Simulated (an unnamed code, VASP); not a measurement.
## GaMo: VASP beside the unnamed code

The input INCAR:

```
SYSTEM = GaMo
PREC     = Accurate       ! precision mode
ENCUT    = 600            ! plane-wave cutoff, eV
EDIFF    = 1E-6           ! SCF threshold, eV
ISMEAR   = 0              ! smearing method
SIGMA    = 0.1            ! smearing width, eV
LREAL    = .FALSE.        ! projectors in reciprocal space
LASPH    = .TRUE.         ! aspherical terms in the spheres
NELM     = 100            ! most SCF steps
ALGO     = Fast           ! electronic algorithm
ISIF     = 3              ! what is computed and relaxed
LWAVE    = .FALSE.        ! write WAVECAR
LCHARG   = .FALSE.        ! write CHGCAR
GGA      = PE             ! functional
IBRION   = 2              ! ionic algorithm
NSW      = 100            ! ionic steps
EDIFFG   = -0.01          ! ionic threshold
```

File KPOINTS:

```
regular mesh
0
G
  18 18 18
  0 0 0
```

Contents of POSCAR:

```
GaMo
1.0
    3.1202009513      0.0000000000      0.0000000000
    0.0000000000      3.1202009513      0.0000000000
    0.0000000000      0.0000000000      3.1202009513
Ga Mo
1 1
Direct
    0.0000000000      0.0000000000      0.0000000000
    0.5000000000      0.5000000000      0.5000000000
```

Input for the unnamed code:

```yaml
crystal:
  lattice:
    - [3.1202009513, 0.0, 0.0]
    - [0.0, 3.1202009513, 0.0]
    - [0.0, 0.0, 3.1202009513]
  atoms:
    - { symbol: Ga, position: [0.0, 0.0, 0.0] }
    - { symbol: Mo, position: [0.5, 0.5, 0.5] }
basis:
  ecutwfc: 420
kpoints:
  mp_grid: { grid: [18, 18, 18] }
hamiltonian:
  xc: pbe
scf:
  occupations: { method: gaussian, width: 0.1 }
output:
  forces: true
  stress: true
  eigenvalues: true
relax:
  adjacent_minimum: "off"
  f_tol: 0.01
  max_steps: 80
  cell: { stress_tol: 0.05 }
```

Alike in both runs: task relaxation of cell and atoms; functional PBE; k mesh 18 × 18 × 18; occupations gaussian, width 0.1 eV; no spin polarisation.

|  | VASP | unnamed code |
| --- | --- | --- |
| version | VASP 6.6.1 | unnamed code |
| potentials or method | VASP PAW PBE potentials, release 64 (Ga_d, Mo_sv) | scalar-relativistic, plane waves, PAW |
| plane-wave cutoff (eV) | 600 | 420 |
| valence electrons in the cell | 27 | 27 |

```csv
,VASP,unnamed code,unnamed code less VASP
"gap on the k mesh at the Fermi level, each at its own relaxed structure (eV)",none,none,-
relaxed volume (Å³/atom),15.23,15.20,-0.038
relaxed length of the cell vector where the two differ most in proportion (Å),3.123,3.121,-0.0026
```

A gap of «none» marks a metal or a gap that the smearing closes.

Cost of the runs:

- unnamed code: 22 s of wall time on 1 thread of an Arm Neoverse V2, started by `dft run input.yaml --threads 1 --pin off --max-ram 2560MiB --backend cpu --events-out ev --progress --plain --runs-dir out`.

Each time is that of a single run on a shared host, so it is rough. The unnamed code's time covers its whole relaxation, of 4 steps. The unnamed code was a development build.
